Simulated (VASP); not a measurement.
## AlGa3N4: single point with r2SCAN

AlGa3N4:

```xyz
8
Lattice="5.1389 0.0000 0.0000 0.0000 3.1634 0.0000 -0.0037 0.0000 5.4770" Properties=species:S:1:pos:R:3 pbc="T T T"
Al    0.0005    1.5817    3.6548
Ga    2.5640    1.5817    1.8351
Ga    2.5625    0.0000    4.5539
Ga    5.1376    0.0000    0.9102
N     0.6124    1.5817    1.8655
N     0.5999    0.0000    4.5236
N     3.1867    0.0000    0.9103
N     3.2440    1.5817    3.6546
```

```yaml
Program: VASP 6.6.1
Task: single point
Functional: r2SCAN
Potentials_or_basis: VASP PAW PBE potentials, release 64 (Al, Ga_d, N)
Cutoff: 520 eV
k_mesh: 6 × 8 × 4
Occupations: gaussian, width 0.05 eV
Spin: no spin polarisation
```

```
Pressure               : 0.7 GPa
Largest force          : 0.086 eV/Å
Band gap on the k mesh : 2.88 eV
```

Forces in eV/Å, atoms in the order of the input:
```
Al  -0.006  0.000 -0.004
Ga  -0.004  0.000  0.004
Ga  -0.010  0.000  0.005
Ga  -0.001  0.000 -0.007
N   -0.022  0.000  0.078
N   -0.046  0.000 -0.072
N    0.002  0.000 -0.004
N    0.086  0.000  0.000
```

Stress tensor (GPa, compression positive):
```
0.74 0.00 0.01
0.00 0.67 0.00
0.01 0.00 0.81
```

Levels at points of the mesh, in eV from the valence-band top:
| k point | band 28 | band 29 | band 30 | band 31 | band 32 | band 33 | band 34 | band 35 |
| --- | --- | --- | --- | --- | --- | --- | --- | --- |
| (0.00, 0.00, 0.00) | -0.86 | -0.09 | -0.03 | 0.00 | 2.88 | 5.27 | 5.86 | 6.36 |
| (0.50, 0.00, 0.00) | -0.76 | -0.70 | -0.36 | -0.36 | 5.01 | 5.09 | 5.18 | 5.68 |
| (0.00, 0.50, 0.00) | -2.12 | -2.10 | -1.87 | -1.81 | 6.19 | 6.24 | 7.55 | 7.77 |
| (0.50, 0.50, 0.00) | -1.76 | -1.49 | -1.46 | -1.43 | 6.38 | 6.52 | 6.63 | 6.95 |
| (0.00, 0.00, 0.50) | -0.80 | -0.64 | -0.58 | -0.33 | 5.14 | 5.33 | 6.80 | 7.18 |
| (0.50, 0.00, 0.50) | -1.65 | -1.18 | -1.16 | -1.11 | 5.93 | 6.00 | 6.12 | 6.51 |
| (0.00, 0.50, 0.50) | -2.20 | -2.15 | -1.02 | -0.88 | 5.51 | 5.83 | 6.22 | 6.35 |
| (0.50, 0.50, 0.50) | -1.81 | -1.76 | -1.68 | -1.67 | 4.97 | 5.03 | 5.08 | 5.51 |

It took 7.8 min on 1 thread of Intel(R) Xeon(R) 6975P-C (Granite Rapids) (shared host), peak memory 0.34 GiB.

Caveat: the PAW data sets were made with another functional, which shifts forces and pressure a little.
